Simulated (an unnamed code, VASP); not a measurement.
MnPt2: VASP beside the unnamed code

```
Pt Mn
1.0
     2.85840    0.00000    0.00000
    -1.42920    2.47545    0.00000
     0.00000    0.00000    6.53250
Pt Mn
2 1
Cartesian
  1.4292 0.8252 2.0656
  0.0000 1.6503 4.4669
  0.0000 0.0000 0.0000
```

Alike in both runs: task single point; functional PBEsol; k mesh 9 × 9 × 4; occupations fermi-dirac, width 0.05 eV; collinear spin; fixed moment 3 μB.

|  | VASP | unnamed code |
| --- | --- | --- |
| version | VASP 6.6.1 | unnamed code |
| potentials or method | VASP PAW PBE potentials, release 64 (Pt, Mn_pv) | unnamed-code PAW |
| plane-wave cutoff (eV) | 520 | 420 |
| valence electrons in the cell | 33 | 51 |

The unnamed code gave:

| Property | Result |
| --- | --- |
| pressure (GPa) | -15.1 |
| traceless stress, the component that is largest in VASP (GPa) | 2.80 |
| rms of the force components (eV/Å) | 0.025 |
| net moment per atom (μB) | 1.00 |
| size of the moment on the site where the two differ most (μB) | 0.06 |

Task: Estimate VASP's values.

Result: Pressure (GPa): -15.2; traceless stress, the component that is largest in VASP (GPa): 2.93; rms of the force components (eV/Å): 0.016; net moment per atom (μB): 1.00; size of the moment on the site where the two differ most (μB): 0.09.

VASP's potentials were made for PBE, not for PBEsol. Site moments also hang on the region over which each program counts them. Atom by atom the forces differ by 0.009 eV/Å (rms over components). VASP's potentials hold 33 valence electrons a cell and the unnamed code's 51, so a difference there can come from the potentials and not from the codes.

Neither program's run includes spin-orbit coupling.

Cost of the runs:

|  | VASP | unnamed code |
| --- | --- | --- |
| wall time | not given | 12 s |
| run on | 1 core | 2 threads |
| processor | Intel Xeon 6975P-C (Granite Rapids) | Intel Xeon at 2.5 GHz (Skylake/Cascade Lake) |
| launch command | `mpirun -np 1 vasp_std > vasp.out` | `dft run input.yaml --threads 2 --pin off --max-ram 5632MiB --backend cpu --events-out ev --progress --plain --runs-dir out` |

Each run was timed once on a shared host, so it is rough. A time includes anything else that the run computed. The unnamed code was a development build.
